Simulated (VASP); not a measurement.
# Al2Ga3Sb3 (P-6m2) in VASP: single point with PBE

Aim: the single point of Al2Ga3Sb3 with PBE.

Everything below comes from runs of VASP 6.6.1. Logs are shortened: lines on timing, memory, paths and dates and some standing lists are left out, and cuts for length are marked.

### 1 The cell of the first run

It takes space group P-6m2 (No. 187, hexagonal). The conventional cell has a = 6.890 Å, b = 6.890 Å, c = 4.379 Å, α = 90.00°, β = 90.00°, γ = 120.00°. Al (site symmetry -6m2) has 6 Sb at 2.96 Å and 6 Ga at 3.45 Å within 3.9 Å. Al (site symmetry -6m2) has 6 Ga at 2.83 Å and 6 Sb at 3.44 Å within 3.7 Å. Ga (site symmetry mm2) has 4 Al at 2.83 to 3.45 Å and 4 Sb at 3.03 Å and 4 Ga at 3.09 to 3.80 Å within 3.8 Å. Sb (site symmetry mm2) has 4 Al at 2.96 to 3.44 Å and 4 Ga at 3.03 Å and 4 Sb at 3.44 to 3.45 Å within 3.9 Å.

The cell was generated, and may not be a known phase.

### 2 Single point, PBE

INCAR

```
SYSTEM = Al2Ga3Sb3
  PREC = Accurate
  ENCUT = 500
  EDIFF = 1E-6
  ISMEAR = 0
  SIGMA = 0.2
  LREAL = .FALSE.
  LASPH = .TRUE.
  NELM = 120
  ALGO = Normal
  ISIF = 2
  LWAVE = .FALSE.
  LCHARG = .FALSE.
  GGA = PE
  NBANDS = 40
  GGA_COMPAT = .FALSE.
```

KPOINTS

```
Automatic mesh
0
G
  3 3 4
  0 0 0
```

POSCAR

```
Al2Ga3Sb3
1.0
    6.8896814294      0.0000000000      0.0000000000
   -3.4448407147      5.9666391418      0.0000000000
    0.0000000000      0.0000000000      4.3793534374
Al Ga Sb
2 3 3
Direct
    0.0000000000      0.0000000000      0.5000000000
    0.6666666667      0.3333333333      0.0000000000
   -0.0340012393      0.4829993803      0.5000000000
    0.5170006197      0.4829993803      0.5000000000
    0.5170006197      1.0340012393      0.5000000000
    0.6671617075      0.8335808537      0.0000000000
    0.1664191463      0.8335808537      0.0000000000
    0.1664191463      0.3328382925      0.0000000000
```

Potentials or basis: VASP PAW PBE potentials, release 64 (Al, Ga_d, Sb).

Started as:

```bash
$ cat potpaw_PBE.64/Al/POTCAR potpaw_PBE.64/Ga_d/POTCAR potpaw_PBE.64/Sb/POTCAR > POTCAR
$ mpirun -np 1 vasp_std > vasp.out
```

OUTCAR:

```text
SYSTEM = Al2Ga3Sb3
   PREC = Accurate
   ENCUT = 500
   EDIFF = 1E-6
   ISMEAR = 0
   LREAL = .FALSE.
   LASPH = .TRUE.
   NELM = 120
   ISIF = 2
   GGA = PE

 ion  position               nearest neighbor table
   1  0.000  0.000  0.500-   8 2.96   8 2.96   6 2.96   6 2.96   7 2.96   7 2.96
   2  0.667  0.333  0.000-   5 2.83   5 2.83   3 2.83   3 2.83   4 2.83   4 2.83   7 3.44   6 3.44
                             6 3.44   7 3.44   8 3.44   8 3.44
   3  0.966  0.483  0.500-   2 2.83   2 2.83   7 3.03   7 3.03   8 3.03   8 3.03
   4  0.517  0.483  0.500-   2 2.83   2 2.83   6 3.03   6 3.03   8 3.03   8 3.03
   5  0.517  0.034  0.500-   2 2.83   2 2.83   7 3.03   6 3.03   6 3.03   7 3.03
   6  0.667  0.834  0.000-   1 2.96   1 2.96   4 3.03   4 3.03   5 3.03   5 3.03   8 3.44   7 3.44
                             2 3.44   2 3.44   8 3.45   7 3.45
   7  0.166  0.834  0.000-   1 2.96   1 2.96   3 3.03   3 3.03   5 3.03   5 3.03   8 3.44   6 3.44
                             2 3.44   2 3.44   8 3.45   6 3.45
   8  0.166  0.333  0.000-   1 2.96   1 2.96   4 3.03   3 3.03   3 3.03   4 3.03   7 3.44   6 3.44
                             2 3.44   2 3.44   7 3.45   6 3.45

  LATTYP: Found a hexagonal cell.
 ALAT       =     6.8896814294
 C/A-ratio  =     0.6356394678

  Lattice vectors:

 A1 = (   6.8896814294,   0.0000000000,   0.0000000000)
 A2 = (  -3.4448407147,   5.9666391418,   0.0000000000)
 A3 = (   0.0000000000,   0.0000000000,   4.3793534374)

Analysis of symmetry for initial positions (statically):
=====================================================================
 Subroutine PRICEL returns:
 Original cell was already a primitive cell.

 Routine SETGRP: Setting up the symmetry group for a
 hexagonal supercell.

 Subroutine GETGRP returns: Found 12 space group operations
 (whereof 12 operations were pure point group operations)
 out of a pool of 24 trial point group operations.

The static configuration has the point symmetry D_3h.

Analysis of symmetry for dynamics (positions and initial velocities):
=====================================================================
 Subroutine PRICEL returns:
 Original cell was already a primitive cell.

 Routine SETGRP: Setting up the symmetry group for a
 hexagonal supercell.

 Subroutine GETGRP returns: Found 12 space group operations
 (whereof 12 operations were pure point group operations)
 out of a pool of 24 trial point group operations.

The dynamic configuration has the point symmetry D_3h.

 Subroutine INISYM returns: Found 12 space group operations
 (whereof 12 operations are pure point group operations),
 and found     1 'primitive' translations

----------------------------------------------------------------------------------------

                                     Primitive cell

  volume of cell :     180.0275

  direct lattice vectors                    reciprocal lattice vectors
     6.889681429  0.000000000  0.000000000     0.145144592  0.083799269  0.000000000
    -3.444840715  5.966639142  0.000000000     0.000000000  0.167598539  0.000000000
     0.000000000  0.000000000  4.379353437     0.000000000  0.000000000  0.228344210

  length of vectors
     6.889681429  6.889681429  4.379353437     0.167598539  0.167598539  0.228344210

  position of ions in fractional coordinates (direct lattice)
     0.000000000  0.000000000  0.500000000
     0.666666667  0.333333333  0.000000000
     0.965998761  0.482999380  0.500000000
     0.517000620  0.482999380  0.500000000
     0.517000620  0.034001239  0.500000000
     0.667161708  0.833580854  0.000000000
     0.166419146  0.833580854  0.000000000
     0.166419146  0.332838292  0.000000000

  ion indices of the primitive-cell ions
   primitive index   ion index
                 1           1
                 2           2
                 3           3
                 4           4
                 5           5
                 6           6
                 7           7
                 8           8

----------------------------------------------------------------------------------------

 KPOINTS: Automatic mesh

Automatic generation of k-mesh.
 Grid dimensions read from file:
 generate k-points for:    3    3    4

 Generating k-lattice:

  Cartesian coordinates                     Fractional coordinates (reciprocal lattice)
     0.048381531  0.027933090  0.000000000     0.333333333 -0.000000000  0.000000000
     0.000000000  0.055866180  0.000000000     0.000000000  0.333333333  0.000000000
     0.000000000  0.000000000  0.057086052     0.000000000  0.000000000  0.250000000

  Length of vectors
     0.055866180  0.055866180  0.057086052

  Shift w.r.t. Gamma in fractional coordinates (k-lattice)
     0.000000000  0.000000000  0.000000000

 Subroutine IBZKPT returns following result:
 ===========================================

 Found      9 irreducible k-points:

 Following reciprocal coordinates:
            Coordinates               Weight
  0.000000  0.000000  0.000000      1.000000
  0.333333 -0.000000  0.000000      6.000000
  0.333333  0.333333  0.000000      2.000000
  0.000000  0.000000  0.250000      2.000000
  0.333333 -0.000000  0.250000     12.000000
  0.333333  0.333333  0.250000      4.000000
  0.000000  0.000000  0.500000      1.000000
  0.333333 -0.000000  0.500000      6.000000
  0.333333  0.333333  0.500000      2.000000
   k-points           NKPTS =      9   k-points in BZ     NKDIM =      9   number of bands    NBANDS=     40
   number of dos      NEDOS =    301   number of ions     NIONS =      8
   total plane-waves  NPLWV =  80000
   dimension x,y,z NGX =    50 NGY =   50 NGZ =   32
   dimension x,y,z NGXF=   100 NGYF=  100 NGZF=   64
   ions per type =               2   3   3
   NGX,Y,Z   is equivalent  to a cutoff of  12.06, 12.06, 12.15 a.u.
   NGXF,Y,Z  is equivalent  to a cutoff of  24.13, 24.13, 24.30 a.u.
 SYSTEM =  Al2Ga3Sb3
   PREC   = accura    normal or accurate (medium, high low for compatibility)
   ISTART =      0    job   : 0-new  1-cont  2-samecut
   ICHARG =      2    charge: 1-file 2-atom 10-const
   ISPIN  =      1    spin polarized calculation?
   LNONCOLLINEAR =      F non collinear calculations
   LSORBIT =      F    spin-orbit coupling
   LASPH  =      T    aspherical Exc in radial PAW
   ENCUT  =  500.0 eV  36.75 Ry    6.06 a.u.  12.56 12.56  7.98*2*pi/ulx,y,z
   NELM   =    120;   NELMIN=  2; NELMDL= -5     # of ELM steps
   EDIFF  = 0.1E-05   stopping-criterion for ELM
   LREAL  =      F    real-space projection
   EDIFFG = 0.1E-04   stopping-criterion for IOM
   NSW    =      0    number of steps for IOM
   IBRION =     -1    ionic relax: 0-MD 1-quasi-New 2-CG
   NFREE  =      0    steps in history (QN), initial steepest desc. (CG)
   ISIF   =      2    stress and relaxation
   ISYM   =      2    0-nonsym 1-usesym 2-fastsym
   POTIM  = 0.5000    time-step for ionic-motion
   TEBEG  =    0.0;   TEEND  =   0.0 temperature during run
   PSTRESS=    0.0 pullay stress
   NELECT =      60.0000    total number of electrons
   NUPDOWN=      -1.0000    fix difference up-down
   EMIN   =  10.00;   EMAX   =-10.00  energy-range for DOS
   EFERMI =   0.00;   METHOD = LEGACY
   ISMEAR =     0;   SIGMA  =   0.20  broadening in eV -4-tet -1-fermi 0-gaus
   EFERMI_NEDOS =   21; number of points for ismear=-14 and -15
   IALGO  =     38    algorithm
   IMIX   =      4    mixing-type and parameters
     AMIX     =   0.40;   BMIX     =  1.00
     AMIX_MAG =   1.60;   BMIX_MAG =  1.00
  volume/ion in A,a.u.               =      22.50       151.86
  Fermi-wavevector in a.u.,A,eV,Ry     =   1.135043  2.144920 17.528690  1.288322
  Thomas-Fermi vector in A             =   2.271747
   LORBIT       =      0    0 simple, 1 ext, 2 COOP (PROOUT), +10 PAW based schemes
   GGA     = PE    functional components
   LHFCALC =     F    Hartree Fock is set to
   AEXX    =    0.0000 exact exchange contribution
   IVDW    =     0    specifies the selected vdW correction
   LEPSILON=     F    determine dielectric tensor
   LRPA    =     F    only Hartree local field effects (RPA)
 non-spin polarized calculation
 Gauss-broadening in eV      SIGMA  =   0.20
  energy-cutoff  :      500.00
  volume of cell :      180.03
 maximum number of plane-waves:      4612
 NGX is ok and might be reduce to    50

 number of electron      59.9999998 magnetization

 Free energy of the ion-electron system (eV)
  ---------------------------------------------------
  ext. energy  EPLUGINS =         0.00000000
  ---------------------------------------------------
  free energy    TOTEN  =       -27.25685942 eV

  energy without entropy =      -27.16735571  energy(sigma->0) =      -27.21210757

 E-fermi :   6.8032     XC(G=0): -10.2125

 val. band max:        6.7905131185   @ k =   0.3333   0.3333   0.5000
 cond. band min:       6.8780435393   @ k =   0.3333   0.3333   0.0000
 fundamental gap:      0.0875304209
 Fermi energy:         6.8032320732

 k-point     1 :       0.0000    0.0000    0.0000
  band No.  band energies     occupation
      1      -8.1267      2.00000
      2      -8.1115      2.00000
      3      -8.1115      2.00000
      4      -8.0904      2.00000
      5      -8.0617      2.00000
      6      -8.0575      2.00000
[... 32 lines left out ...]
     39       9.7640      0.00000
     40      10.5914      0.00000

 k-point     2 :       0.3333   -0.0000    0.0000
  band No.  band energies     occupation
      1      -8.1180      2.00000
      2      -8.1092      2.00000
      3      -8.0971      2.00000
      4      -8.0851      2.00000
      5      -8.0577      2.00000
      6      -8.0558      2.00000
[... 290 lines left out ...]
     39      12.0718      0.00000
     40      12.1655      0.00000

 k-point     9 :       0.3333    0.3333    0.5000
  band No.  band energies     occupation
      1      -8.1094      2.00000
      2      -8.1030      2.00000
      3      -8.0945      2.00000
      4      -8.0896      2.00000
      5      -8.0681      2.00000
      6      -8.0645      2.00000
[... 32 lines left out ...]
     39       9.6709      0.00000
     40      13.8216      0.00000

------------------------ aborting loop because EDIFF is reached ----------------------------------------

  FORCE on cell =-STRESS in cart. coord.  units (eV):
  Direction    XX          YY          ZZ          XY          YZ          ZX
  --------------------------------------------------------------------------------------
  -------------------------------------------------------------------------------------
  Total        0.8402654      0.8402654      0.0029950      0.0000000      0.0000000      0.0000000
  in kB        7.4780464      7.4780464      0.0266547      0.0000000      0.0000000      0.0000000
  external PRESSURE =       4.9942492 kB  Pullay stress =       0.0000000 kB

 VOLUME and BASIS-vectors are now :
 -----------------------------------------------------------------------------
  energy-cutoff  :      500.00
  volume of cell :      180.03
      direct lattice vectors                 reciprocal lattice vectors
     6.889681429  0.000000000  0.000000000     0.145144592  0.083799269  0.000000000
    -3.444840715  5.966639142  0.000000000     0.000000000  0.167598539  0.000000000
     0.000000000  0.000000000  4.379353437     0.000000000  0.000000000  0.228344210

 POSITION                                       TOTAL-FORCE (eV/Angst)
 -----------------------------------------------------------------------------------
      0.00000      0.00000      2.18968         0.000000     -0.000000     -0.000000
      3.44484      1.98888      0.00000         0.000000     -0.000000     -0.000000
      4.99157      2.88188      2.18968         0.029928      0.017279     -0.000000
      1.89811      2.88188      2.18968        -0.029928      0.017279     -0.000000
      3.44484      0.20287      2.18968         0.000000     -0.034558      0.000000
      1.72498      4.97368      0.00000         0.038802      0.022402      0.000000
     -1.72498      4.97368      0.00000        -0.038802      0.022402      0.000000
      0.00000      1.98593      0.00000         0.000000     -0.044805      0.000000
 -----------------------------------------------------------------------------------
    total drift:                               -0.000007      0.000004     -0.000000

  FREE ENERGIE OF THE ION-ELECTRON SYSTEM (eV)
  ---------------------------------------------------
  free  energy   TOTEN  =       -27.2568594234 eV

  energy  without entropy=      -27.1673557109  energy(sigma->0) =      -27.21210757
```

Run time: 77 s. Hardware: 1 thread of Intel Xeon 8481C, shared host; peak memory 0.29 GiB.

Results:

| Quantity | Value |
| --- | --- |
| Free energy | -27.2569 eV |
| Pressure | 0.5 GPa |
| Largest force | 0.045 eV/Å |
| Band gap on the k mesh | zero (bands 30 and 31 overlap by 2.03 eV) |

Forces on the atoms (eV/Å):
```
Al   0.000  0.000  0.000
Al   0.000  0.000  0.000
Ga   0.030  0.017  0.000
Ga  -0.030  0.017  0.000
Ga   0.000 -0.035  0.000
Sb   0.039  0.022  0.000
Sb  -0.039  0.022  0.000
Sb   0.000 -0.045  0.000
```

Stress tensor (GPa, compression positive):
```
0.75 0.00 0.00
0.00 0.75 0.00
0.00 0.00 0.00
```

Levels at points of the mesh, in eV from the Fermi level:
| k point | band 27 | band 28 | band 29 | band 30 | band 31 | band 32 | band 33 | band 34 |
| --- | --- | --- | --- | --- | --- | --- | --- | --- |
| (0.00, 0.00, 0.00) | -0.15 | -0.15 | 0.27 | 0.34 | 0.71 | 0.71 | 1.23 | 1.56 |
| (0.00, 0.00, 0.50) | -3.82 | -3.82 | -2.66 | 1.61 | 2.01 | 2.01 | 3.64 | 3.64 |

Caveat: spin-orbit coupling is left out, which moves the levels of the heavy elements.

The gap in the log of VASP goes by the Fermi energy; the results here count the filled bands.